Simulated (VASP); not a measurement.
# Zn in VASP: single point with PBE

Aim: the single point of Zn with PBE.

All numbers are computed with VASP 6.6.1; they aren't measurements. Logs are shortened: lines on timing, memory, paths and dates and some standing lists are left out, and cuts for length are marked.

**1. The cell of the first run**

The cell holds a sublattice, 1 atom: a = 5.587 Å, b = 5.587 Å, c = 5.617 Å, α = 119.82°, β = 119.82°, γ = 90.00°.

**2. Single point, PBE**

Input file INCAR:

```
PREC     = Accurate       # precision mode
ENCUT    = 400            # plane-wave cutoff, eV
EDIFF    = 1E-6           # SCF threshold, eV
ISMEAR   = 0              # smearing method
SIGMA    = 0.1            # smearing width, eV
LREAL    = F              # projectors in reciprocal space
LASPH    = T              # aspherical terms in the spheres
NELM     = 120            # most SCF steps
ALGO     = Normal         # electronic algorithm
ISIF     = 2              # what is computed and relaxed
LWAVE    = F              # write WAVECAR
LCHARG   = F              # write CHGCAR
GGA      = PE             # functional
NBANDS   = 12             # bands
GGA_COMPAT= F
```

Input file KPOINTS:

```
regular mesh
0
Gamma
  6 6 6
```

Input file POSCAR:

```
Zn
1.0
    5.5868200000      0.0000000000      0.0000000000
    0.0000000000      5.5868200000      0.0000000000
   -2.7934100000     -2.7934100000      3.9932000000
Zn
1
Direct
    0.0000000000      0.0000000000      0.0000000000
```

Potentials or basis: VASP PAW PBE potentials, release 64 (Zn).

Started as:

```sh
cat potpaw_PBE.64/Zn/POTCAR > POTCAR
mpirun -np 1 vasp_std > vasp.out
```

OUTCAR:

```text
PREC = Accurate
   ENCUT = 400
   EDIFF = 1E-6
   ISMEAR = 0
   LREAL = F
   LASPH = T
   NELM = 120
   ISIF = 2
   GGA = PE

 ion  position               nearest neighbor table
   1  0.000  0.000  0.000-

  LATTYP: Found a body centered tetragonal cell.
 ALAT       =     5.5868200000
 C/A-ratio  =     1.4295073047

  Lattice vectors:

 A1 = (   2.7934100000,  -2.7934100000,  -3.9932000000)
 A2 = (  -2.7934100000,   2.7934100000,  -3.9932000000)
 A3 = (   2.7934100000,   2.7934100000,   3.9932000000)

Analysis of symmetry for initial positions (statically):
=====================================================================
 Subroutine PRICEL returns:
 Original cell was already a primitive cell.

 Routine SETGRP: Setting up the symmetry group for a
 body centered tetragonal supercell.

 Subroutine GETGRP returns: Found 16 space group operations
 (whereof 16 operations were pure point group operations)
 out of a pool of 16 trial point group operations.

The static configuration has the point symmetry D_4h.

Analysis of symmetry for dynamics (positions and initial velocities):
=====================================================================
 Subroutine PRICEL returns:
 Original cell was already a primitive cell.

 Routine SETGRP: Setting up the symmetry group for a
 body centered tetragonal supercell.

 Subroutine GETGRP returns: Found 16 space group operations
 (whereof 16 operations were pure point group operations)
 out of a pool of 16 trial point group operations.

The dynamic configuration has the point symmetry D_4h.

 Subroutine INISYM returns: Found 16 space group operations
 (whereof 16 operations are pure point group operations),
 and found     1 'primitive' translations

----------------------------------------------------------------------------------------

                                     Primitive cell

  volume of cell :     124.6380

  direct lattice vectors                    reciprocal lattice vectors
     5.586820000  0.000000000  0.000000000     0.178992701  0.000000000  0.125212862
     0.000000000  5.586820000  0.000000000     0.000000000  0.178992701  0.125212862
    -2.793410000 -2.793410000  3.993200000     0.000000000  0.000000000  0.250425724

  length of vectors
     5.586820000  5.586820000  5.617110031     0.218441406  0.218441406  0.250425724

[... 83 lines left out ...]
   NFREE  =      0    steps in history (QN), initial steepest desc. (CG)
   ISIF   =      2    stress and relaxation
   ISYM   =      2    0-nonsym 1-usesym 2-fastsym
   POTIM  = 0.5000    time-step for ionic-motion
   TEBEG  =    0.0;   TEEND  =   0.0 temperature during run
   PSTRESS=    0.0 pullay stress
   NELECT =      12.0000    total number of electrons
   NUPDOWN=      -1.0000    fix difference up-down
   EMIN   =  10.00;   EMAX   =-10.00  energy-range for DOS
   EFERMI =   0.00;   METHOD = LEGACY
   ISMEAR =     0;   SIGMA  =   0.10  broadening in eV -4-tet -1-fermi 0-gaus
   EFERMI_NEDOS =   21; number of points for ismear=-14 and -15
   IALGO  =     38    algorithm
   IMIX   =      4    mixing-type and parameters
     AMIX     =   0.40;   BMIX     =  1.00
     AMIX_MAG =   1.60;   BMIX_MAG =  1.00
  volume/ion in A,a.u.               =     124.64       841.10
  Fermi-wavevector in a.u.,A,eV,Ry     =   0.750329  1.417916  7.659995  0.562994
  Thomas-Fermi vector in A             =   1.847055
   LORBIT       =      0    0 simple, 1 ext, 2 COOP (PROOUT), +10 PAW based schemes
   GGA     = PE    functional components
   LHFCALC =     F    Hartree Fock is set to
   AEXX    =    0.0000 exact exchange contribution
   IVDW    =     0    specifies the selected vdW correction
   LEPSILON=     F    determine dielectric tensor
   LRPA    =     F    only Hartree local field effects (RPA)
 non-spin polarized calculation
 Gauss-broadening in eV      SIGMA  =   0.10
  energy-cutoff  :      400.00
  volume of cell :      124.64
 maximum number of plane-waves:      2285
   NGX = 19   NGY = 19   NGZ = 19

 number of electron      12.0000012 magnetization

 Free energy of the ion-electron system (eV)
  ---------------------------------------------------
  ext. energy  EPLUGINS =         0.00000000
  ---------------------------------------------------
  free energy    TOTEN  =        -0.03390770 eV

  energy without entropy =       -0.03390770  energy(sigma->0) =       -0.03390770

 E-fermi :  -4.4682     XC(G=0):  -3.7331

 val. band max:       -4.9240563284   @ k =   0.5000   0.5000   0.1667
 cond. band min:      -1.2824033347   @ k =   0.5000   0.0000   0.0000
 fundamental gap:      3.6416529937
 Fermi energy:        -4.4682144491

 k-point     1 :       0.0000    0.0000    0.0000
  band No.  band energies     occupation
      1      -9.2402      2.00000
      2      -9.2400      2.00000
      3      -9.2400      2.00000
      4      -9.2385      2.00000
      5      -9.2384      2.00000
      6      -5.5144      2.00000
      7       1.1537      0.00000
      8       1.1572      0.00000
      9       1.1572      0.00000
     10       1.7045      0.00000
     11       4.7504      0.00000
     12       4.7738      0.00000
[... 331 lines left out ...]
 k-point    24 :       0.5000    0.5000    0.1667
  band No.  band energies     occupation
      1      -9.2405      2.00000
      2      -9.2399      2.00000
      3      -9.2376      2.00000
      4      -9.2374      2.00000
      5      -9.2360      2.00000
      6      -4.9241      2.00000
      7      -0.8046      0.00000
      8      -0.2183      0.00000
      9       0.0175      0.00000
     10       2.8577      0.00000
     11       3.7039      0.00000
     12       5.2594      0.00000

 [... further k-points ...]

------------------------ aborting loop because EDIFF is reached ----------------------------------------

  FORCE on cell =-STRESS in cart. coord.  units (eV):
  Direction    XX          YY          ZZ          XY          YZ          ZX
  --------------------------------------------------------------------------------------
  -------------------------------------------------------------------------------------
  Total       -0.1222151     -0.1222151     -0.1236029      0.0000000      0.0000000      0.0000000
  in kB       -1.5710325     -1.5710325     -1.5888713      0.0000000      0.0000000      0.0000000
  external PRESSURE =      -1.5769788 kB  Pullay stress =       0.0000000 kB

 VOLUME and BASIS-vectors are now :
 -----------------------------------------------------------------------------
  energy-cutoff  :      400.00
  volume of cell :      124.64
      direct lattice vectors                 reciprocal lattice vectors
     5.586820000  0.000000000  0.000000000     0.178992701  0.000000000  0.125212862
     0.000000000  5.586820000  0.000000000     0.000000000  0.178992701  0.125212862
    -2.793410000 -2.793410000  3.993200000     0.000000000  0.000000000  0.250425724

 POSITION                                       TOTAL-FORCE (eV/Angst)
 -----------------------------------------------------------------------------------
      0.00000      0.00000      0.00000         0.000000      0.000000      0.000000
 -----------------------------------------------------------------------------------
    total drift:                                0.000000      0.000000     -0.000000

  FREE ENERGIE OF THE ION-ELECTRON SYSTEM (eV)
  ---------------------------------------------------
  free  energy   TOTEN  =        -0.0339077016 eV

  energy  without entropy=       -0.0339077016  energy(sigma->0) =       -0.03390770
```

stdout:

```text
POSCAR found type information on POSCAR Zn
 POSCAR found :  1 types and       1 ions
 scaLAPACK will be used
 LDA part: xc-table for (Slater+PW92), standard interpolation
 POSCAR, INCAR and KPOINTS ok, starting setup
 FFT: planning ... GRIDC
 FFT: planning ... GRID_SOFT
 FFT: planning ... GRID
 WAVECAR not read
 entering main loop
```

Wall time 16 s (1 thread of AMD EPYC 7R43 (Zen 3), shared host); peak memory 0.17 GiB.

Results:

```
Free energy            : -0.0339 eV
Pressure               : -0.2 GPa
Band gap on the k mesh : 3.64 eV (least direct gap 3.79 eV)
```

Levels at points of the mesh, in eV from the valence-band top:
```tsv
k point	band 4	band 5	band 6	band 7	band 8	band 9
(0.00, 0.00, 0.00)	-4.31	-4.31	-0.59	6.08	6.08	6.08
(0.50, 0.00, 0.00)	-4.31	-4.31	-0.15	3.64	5.79	5.82
(0.50, 0.50, 0.00)	-4.31	-4.31	0.00	3.90	5.17	5.20
(0.00, 0.00, 0.50)	-4.31	-4.31	-0.02	3.88	5.22	5.22
```
